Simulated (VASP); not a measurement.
# FeO (P-6m2) in VASP: a series of runs

The runs below take FeO through single point, with PBE.

Everything below comes from runs of VASP 6.6.1. Logs are shortened: lines on timing, memory, paths and dates and some standing lists are left out, and cuts for length are marked.

### 1 The cell of the first run

The structure is hexagonal, space group P-6m2 (No. 187). The conventional cell has a = 2.864 Å, b = 2.864 Å, c = 2.795 Å, α = 90.00°, β = 90.00°, γ = 120.00°. Within 2.9 Å of Fe (site symmetry -6m2) lie 6 O at 2.16 Å and 8 Fe at 2.79 to 2.86 Å. Within 2.9 Å of O (site symmetry -6m2) lie 6 Fe at 2.16 Å and 8 O at 2.79 to 2.86 Å.

### 2 Single point, PBE, collinear spin, ferromagnetic start

INCAR

```
SYSTEM = FeO
  ALGO = Normal
  EDIFF = 1E-6
  ENCUT = 1340
  GGA = PE
  GGA_COMPAT = .FALSE.
  ISIF = 2
  ISMEAR = -1
  ISPIN = 2
  LASPH = .TRUE.
  LCHARG = .TRUE.
  LELF = .TRUE.
  LMAXMIX = 4
  LORBIT = 11
  LREAL = .FALSE.
  LVHAR = .TRUE.
  LWAVE = .FALSE.
  MAGMOM = 3 0
  NBANDS = 22
  NELM = 200
  PREC = Accurate
  SIGMA = 0.05
```

KPOINTS

```
k-points
0
G
  10 10 9
  0 0 0
```

POSCAR

```
FeO
1.0
    2.8636722478      0.0000000000      0.0000000000
   -1.4318361189      2.4800129182      0.0000000000
    0.0000000000      0.0000000000      2.7948022299
Fe O
1 1
Direct
    0.0000000000      0.0000000000      0.0000000000
    0.6666666667      0.3333333333      0.5000000000
```

Potentials or basis: VASP PAW PBE potentials, release 64 (Fe_sv, O_h).

Command:

```sh
$ cat potpaw_PBE.64/Fe_sv/POTCAR potpaw_PBE.64/O_h/POTCAR > POTCAR
$ mpirun -np 1 vasp_std > vasp.out
```

OUTCAR:

```text
SYSTEM = FeO
   EDIFF = 1E-6
   ENCUT = 1340
   GGA = PE
   ISIF = 2
   ISMEAR = -1
   ISPIN = 2
   LASPH = .TRUE.
   LORBIT = 11
   LREAL = .FALSE.
   NELM = 200
   PREC = Accurate

 ion  position               nearest neighbor table
   1  0.000  0.000  0.000-
   2  0.667  0.333  0.500-

  LATTYP: Found a hexagonal cell.
 ALAT       =     2.8636722478
 C/A-ratio  =     0.9759504538

  Lattice vectors:

 A1 = (   2.8636722478,   0.0000000000,   0.0000000000)
 A2 = (  -1.4318361189,   2.4800129182,   0.0000000000)
 A3 = (   0.0000000000,   0.0000000000,   2.7948022299)

Analysis of symmetry for initial positions (statically):
=====================================================================
 Subroutine PRICEL returns:
 Original cell was already a primitive cell.

 Routine SETGRP: Setting up the symmetry group for a
 hexagonal supercell.

 Subroutine GETGRP returns: Found 12 space group operations
 (whereof 12 operations were pure point group operations)
 out of a pool of 24 trial point group operations.

The static configuration has the point symmetry D_3h.

Analysis of symmetry for dynamics (positions and initial velocities):
=====================================================================
 Subroutine PRICEL returns:
 Original cell was already a primitive cell.

 Routine SETGRP: Setting up the symmetry group for a
 hexagonal supercell.

 Subroutine GETGRP returns: Found 12 space group operations
 (whereof 12 operations were pure point group operations)
 out of a pool of 24 trial point group operations.

The dynamic configuration has the point symmetry D_3h.

Analysis of structural, dynamic, and magnetic symmetry:
=====================================================================
 Subroutine PRICEL returns:
 Original cell was already a primitive cell.

 Routine SETGRP: Setting up the symmetry group for a
 hexagonal supercell.

 Subroutine GETGRP returns: Found 12 space group operations
 (whereof 12 operations were pure point group operations)
 out of a pool of 24 trial point group operations.

The overall configuration has the point symmetry D_3h.

 Subroutine INISYM returns: Found 12 space group operations
 (whereof 12 operations are pure point group operations),
 and found     1 'primitive' translations

----------------------------------------------------------------------------------------

                                     Primitive cell

  volume of cell :      19.8485

  direct lattice vectors                    reciprocal lattice vectors
     2.863672248  0.000000000  0.000000000     0.349201973  0.201611852  0.000000000
    -1.431836119  2.480012918  0.000000000     0.000000000  0.403223706  0.000000000
     0.000000000  0.000000000  2.794802230     0.000000000  0.000000000  0.357807071

[... 109 lines left out ...]
   LHFCALC =     F    Hartree Fock is set to
   AEXX    =    0.0000 exact exchange contribution
   IVDW    =     0    specifies the selected vdW correction
   LEPSILON=     F    determine dielectric tensor
   LRPA    =     F    only Hartree local field effects (RPA)
 spin polarized calculation
  energy-cutoff  :     1340.00
  volume of cell :       19.85
 maximum number of plane-waves:      2249
 NGX is ok and might be reduce to    36

 number of electron      22.0000000 magnetization       3.9982331

 Free energy of the ion-electron system (eV)
  ---------------------------------------------------
  ext. energy  EPLUGINS =         0.00000000
  ---------------------------------------------------
  free energy    TOTEN  =       -15.11818811 eV

  energy without entropy =      -15.11708124  energy(sigma->0) =      -15.11763468

 E-fermi :   9.5729     XC(G=0): -12.6187

 val. band max:        9.5339332530   @ k =   0.0000   0.0000   0.4444
 cond. band min:       9.6470530893   @ k =   0.1000   0.0000   0.4444
 fundamental gap:      0.1131198363
 Fermi energy:         9.5729365774

 spin component 1

 k-point     1 :       0.0000    0.0000    0.0000
  band No.  band energies     occupation
      1     -80.0448      1.00000
      2     -46.1290      1.00000
      3     -46.0012      1.00000
      4     -46.0012      1.00000
      5     -10.6347      1.00000
      6       4.6440      1.00000
[... 589 lines left out ...]
     21      36.7548      0.00000
     22      38.8108      0.00000

 [... further k-points ...]

 spin component 2

 k-point     1 :       0.0000    0.0000    0.0000
  band No.  band energies     occupation
      1     -75.8615      1.00000
      2     -41.9672      1.00000
      3     -41.9672      1.00000
      4     -41.9291      1.00000
      5     -10.0330      1.00000
      6       6.2201      1.00000
[... 589 lines left out ...]
     21      37.3455      0.00000
     22      39.5455      0.00000

 [... further k-points ...]

------------------------ aborting loop because EDIFF is reached ----------------------------------------

  FORCE on cell =-STRESS in cart. coord.  units (eV):
  Direction    XX          YY          ZZ          XY          YZ          ZX
  --------------------------------------------------------------------------------------
  -------------------------------------------------------------------------------------
  Total       -0.4268858     -0.4268858     -0.8512012     -0.0000000      0.0000000      0.0000000
  in kB      -34.4583118    -34.4583119    -68.7091345     -0.0000001      0.0000000      0.0000000
  external PRESSURE =     -45.8752527 kB  Pullay stress =       0.0000000 kB

 VOLUME and BASIS-vectors are now :
 -----------------------------------------------------------------------------
  energy-cutoff  :     1340.00
  volume of cell :       19.85
      direct lattice vectors                 reciprocal lattice vectors
     2.863672248  0.000000000  0.000000000     0.349201973  0.201611852  0.000000000
    -1.431836119  2.480012918  0.000000000     0.000000000  0.403223706  0.000000000
     0.000000000  0.000000000  2.794802230     0.000000000  0.000000000  0.357807071

 POSITION                                       TOTAL-FORCE (eV/Angst)
 -----------------------------------------------------------------------------------
      0.00000      0.00000      0.00000        -0.000000      0.000000      0.000000
      1.43184      0.82667      1.39740         0.000000     -0.000000      0.000000
 -----------------------------------------------------------------------------------
    total drift:                               -0.000000      0.000000      0.000000

  FREE ENERGIE OF THE ION-ELECTRON SYSTEM (eV)
  ---------------------------------------------------
  free  energy   TOTEN  =       -15.1181881144 eV

  energy  without entropy=      -15.1170812402  energy(sigma->0) =      -15.11763468

 total charge

# of ion       s       p       d       tot
------------------------------------------
    1        2.108   6.006   5.481  13.595
    2        1.042   2.298   0.000   3.340
--------------------------------------------------
tot          3.151   8.303   5.481  16.935

 magnetization (x)

# of ion       s       p       d       tot
------------------------------------------
    1        0.009   0.007   3.454   3.470
    2        0.028   0.245   0.000   0.273
--------------------------------------------------
tot          0.037   0.252   3.454   3.743
```

stdout:

```text
POSCAR found type information on POSCAR FeO
 POSCAR found :  2 types and       2 ions
 scaLAPACK will be used
 LDA part: xc-table for (Slater+PW92), standard interpolation
 POSCAR, INCAR and KPOINTS ok, starting setup
 FFT: planning ... GRIDC
 FFT: planning ... GRID_SOFT
 FFT: planning ... GRID
 WAVECAR not read
 entering main loop
```

It took 5.1 min on 1 thread of AMD EPYC 7R43 (Zen 3), shared host; peak memory 0.33 GiB.

What came out:

```
Free energy                                           : -15.1182 eV
Pressure                                              : -4.6 GPa
Band gap on the k mesh                                : zero (filled and empty bands overlap)
Net moment                                            : 4.00 μB per cell
Site moments                                          : Fe +3.47; O +0.27 μB
Valence electrons inside the program's atomic spheres : Fe 13.60; O 3.34
```

Caveat: the cell stands under tension; a cell with one magnetic atom can't hold antiferromagnetic order, which such compounds often take; semilocal functionals often make such compounds metallic where correlation or magnetic order opens a gap, which also shifts bond lengths.

### 3 Single point, PBE, collinear spin, ferromagnetic start

This run uses another cell than the first one, of 10.75 Å³/atom.

INCAR

```
SYSTEM = FeO
PREC = Accurate ; ENCUT = 1340
EDIFF = 1E-6 ; ISMEAR = -1
SIGMA = 0.05 ; LREAL = .False.
LASPH = .True. ; NELM = 200
ALGO = Normal ; ISIF = 2
LWAVE = .False. ; LCHARG = .True.
ISPIN = 2 ; MAGMOM = 3 0
LORBIT = 11 ; LMAXMIX = 4
GGA = PE ; LELF = .True.
LVHAR = .True. ; NBANDS = 22
GGA_COMPAT = .False.
```

KPOINTS

```
Automatic mesh
0
Gamma
  10 10 9
  0 0 0
```

POSCAR

```
FeO
1.0
    2.9411060159      0.0000000000      0.0000000000
   -1.4705530029      2.5470725286      0.0000000000
    0.0000000000      0.0000000000      2.8703737510
Fe O
1 1
Direct
    0.0000000000      0.0000000000      0.0000000000
    0.6666666667      0.3333333333      0.5000000000
```

Potentials or basis: VASP PAW PBE potentials, release 64 (Fe_sv, O_h).

Command:

```sh
$ cat potpaw_PBE.64/Fe_sv/POTCAR potpaw_PBE.64/O_h/POTCAR > POTCAR
$ mpirun -np 1 vasp_std > vasp.out
```

It took 4.7 min on 1 thread of Intel Xeon Platinum 8259CL at 2.50GHz (Skylake/Cascade Lake), shared host; peak memory 0.37 GiB.

It converged, with:

```yaml
Free_energy: -15.0097 eV
Pressure: -16.4 GPa
Band_gap_on_the_k_mesh: zero (filled and empty bands overlap)
Net_moment: 4.00 μB per cell
Site_moments: Fe +3.48; O +0.26 μB
Valence_electrons_inside_the_program's_atomic_spheres: Fe 13.57; O 3.32
```

Stress tensor (GPa, compression positive):
```
-14.25   0.00   0.00
  0.00 -14.25   0.00
  0.00   0.00 -20.82
```

Levels at points of the mesh, in eV from the Fermi level:
Spin up:
| k point | band 11 | band 12 | band 13 | band 14 | band 15 | band 16 |
| --- | --- | --- | --- | --- | --- | --- |
| (0.00, 0.00, 0.00) | -2.86 | -1.13 | -1.13 | -0.01 | 13.62 | 15.19 |
| (0.50, 0.00, 0.00) | -2.19 | -2.18 | -0.72 | 4.77 | 7.65 | 13.80 |
Spin down:
```
           k point  band 5  band 6  band 7  band 8  band 9  band 10  band 11  band 12  band 13  band 14
(0.00, 0.00, 0.00)  -19.05   -3.07   -3.07   -2.87   -1.74     0.89     1.24     1.24     1.32     1.32
(0.50, 0.00, 0.00)  -18.05   -6.62   -3.42   -2.94   -1.29     1.04     1.05     1.29     2.21     5.36
```

Caveat: the stress differs along the axes, from -21 to -14 GPa; a cell with one magnetic atom can't hold antiferromagnetic order, which such compounds often take; semilocal functionals often make such compounds metallic where correlation or magnetic order opens a gap, which also shifts bond lengths. With open d or f shells a metallic result of PBE can be an artefact of self-interaction; +U or a hybrid may open a gap.

The gap in the log of VASP goes by the Fermi energy; the results here count the filled bands.